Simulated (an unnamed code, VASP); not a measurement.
**Two plane-wave programs on Na**

```
CELL_PARAMETERS angstrom
3.76700 0.00000 0.00000
-1.88350 3.26232 0.00000
0.00000 0.00000 6.15400
ATOMIC_POSITIONS crystal
Na 0.33333 0.66667 0.21344
Na 0.66667 0.33333 0.75000
```

Alike in both runs: task single point; functional r2SCAN; k mesh 12 × 12 × 8; occupations gaussian, width 0.15 eV; no spin polarisation.

```csv
,VASP,unnamed code
version,VASP 6.6.1,unnamed code
potentials or method,"VASP PAW PBE potentials, release 64 (Na_pv)","scalar-relativistic, plane waves, PAW"
plane-wave cutoff (eV),520,500
valence electrons in the cell,14,18
```

|  | VASP | unnamed code | unnamed code less VASP |
| --- | --- | --- | --- |
| gap on the k mesh at the Fermi level (eV) | none | none | - |
| pressure (GPa) | 0.1 | 0.1 | -0.02 |
| traceless stress, the component that is largest in VASP (GPa) | -0.05 | -0.02 | +0.033 |
| rms of the force components (eV/Å) | 0.104 | 0.103 | -0.0011 |

VASP's potentials were made for PBE, not for r2SCAN. Atom by atom the forces differ by 0.001 eV/Å (rms over components). A gap of «none» marks a metal or a gap that the smearing closes. VASP's potentials hold 14 valence electrons a cell and the unnamed code's 18, so a difference there can come from the potentials and not from the codes.

Cost of the runs:

- unnamed code: 12 s of wall time on 1 thread of an Arm Neoverse V2, started by `dft run input.yaml --threads 1 --pin off --max-ram 2560MiB --backend cpu --events-out ev --progress --plain --runs-dir out`.

Each run was timed once on a host shared with other jobs, which can slow it. A run may also have computed things that aren't shown. The unnamed code was a development build.
